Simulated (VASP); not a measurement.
A run of VASP 6.6.1 is set up as follows.

Contents of INCAR:

```
SYSTEM = Al3Si
  PREC = Accurate
  ENCUT = 400
  EDIFF = 1E-6
  ISMEAR = 0
  SIGMA = 0.1
  LREAL = .False.
  LASPH = .True.
  NELM = 120
  ALGO = Normal
  ISIF = 2
  LWAVE = .False.
  LCHARG = .False.
  LDIPOL = .True.
  IDIPOL = 3
  DIPOL = 0.5 0.5 0.362
  GGA = PE
  NBANDS = 14
  GGA_COMPAT = .False.
  NELMDL = -8
```

KPOINTS

```
Automatic mesh
0
Gamma
  9 9 1
  0 0 0
```

File POSCAR:

```
Al3Si
1.0
    2.8567582919      0.0000000000      0.0000000000
    0.0000000000      2.8567582919      0.0000000000
    0.0000000000      0.0000000000     19.6746954090
Al Si
3 1
Direct
    0.5000000000      0.5000000000      0.2033068323
    0.0000000000      0.0000000000      0.3092728581
    0.5000000000      0.5000000000      0.4154928571
    0.6666666667      1.0000000000      0.5209832212
```

Potentials or basis: VASP PAW PBE potentials, release 64 (Al, Si).

The run is started by

```sh
$ cat potpaw_PBE.64/Al/POTCAR potpaw_PBE.64/Si/POTCAR > POTCAR
$ mpirun -np 1 vasp_std > vasp.out
```

**Question.** What does it give for the largest force?

**Answer.** 0.240 eV/Å.

**Question.** Estimate the band gap on the k mesh.

**Answer.** Zero (an odd number of electrons rules out a gap without spin polarisation).

Forces on the atoms (eV/Å):
```
Al  -0.012  0.000  0.058
Al   0.057  0.000  0.143
Al  -0.143  0.000 -0.192
Si   0.098  0.000 -0.009
```

Run time: the PBE single point behind this (4 atoms in its input) took 49 s of wall time on one MPI rank of Intel Xeon (Emerald Rapids). The host was shared, so the time is rough.
